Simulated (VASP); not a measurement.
A run of VASP 6.6.1 is set up as follows.

Contents of INCAR:

```
SYSTEM = W16F
PREC = Accurate
ENCUT = 520
EDIFF = 1E-6
ISMEAR = -1
SIGMA = 0.1
LREAL = Auto
LASPH = .True.
NELM = 100
ALGO = Normal
ISIF = 2
LWAVE = .False.
LCHARG = .False.
GGA = CA
NBANDS = 130
```

Contents of KPOINTS:

```
regular mesh
0
Gamma
  2 2 2
  0 0 0
```

POSCAR

```
W16F
1.0
    6.3200000000      0.0000000000      0.0000000000
    0.0000000000      6.3200000000      0.0000000000
    0.0000000000      0.0000000000      6.3200000000
W F
16 1
Direct
   -0.0008529023     -0.0000861119     -0.0023671592
    0.5046095479     -0.0000869993     -0.0049608242
   -0.0214153719      0.4999259857     -0.0279487317
   -0.0008474020     -0.0000865299      0.5022227543
    0.2719073028      0.2220264058      0.2499363727
    0.5033525549      0.4999140686     -0.0027199793
    0.5046181527     -0.0000869764      0.5048321764
    0.7471941522      0.2472812725      0.2499263342
   -0.0213688692      0.4999246427      0.5277579685
    0.2718497337      0.7777548659      0.2499351117
    0.2514120036      0.2476348799      0.7499250249
    0.5033674942      0.4999143969      0.5025695556
    0.7471719039      0.7525438166      0.2499266864
    0.7459620730      0.2450252037      0.7499236947
    0.2514085372      0.7521992285      0.7499245753
    0.7459502380      0.7548235405      0.7499236386
    0.1253766510      0.4998585101      0.2498775009
```

Potentials or basis: VASP PAW LDA potentials, release 64 (W_sv, F).

Launch:

```sh
$ cat potpaw_LDA.64/W_sv/POTCAR potpaw_LDA.64/F/POTCAR > POTCAR
$ mpirun -np 1 vasp_std > vasp.out
```

(1) Estimate the pressure.

(2) Estimate the band gap on the k mesh.

(3) Predict the largest force.

Results:

(1) 6.8 GPa.

(2) zero (an odd number of electrons rules out a gap without spin polarisation).

(3) 0.123 eV/Å.

Caveat: the k points lie up to 0.50 Å⁻¹ apart, too coarse for converged energies and pressures of a metal; spin-orbit coupling is left out, which moves the levels of the heavy elements.

The LDA single point behind this (17 atoms in its input) needed 8.3 min of wall time on one MPI rank of Intel Xeon 8481C. The host was shared, so the time is rough.
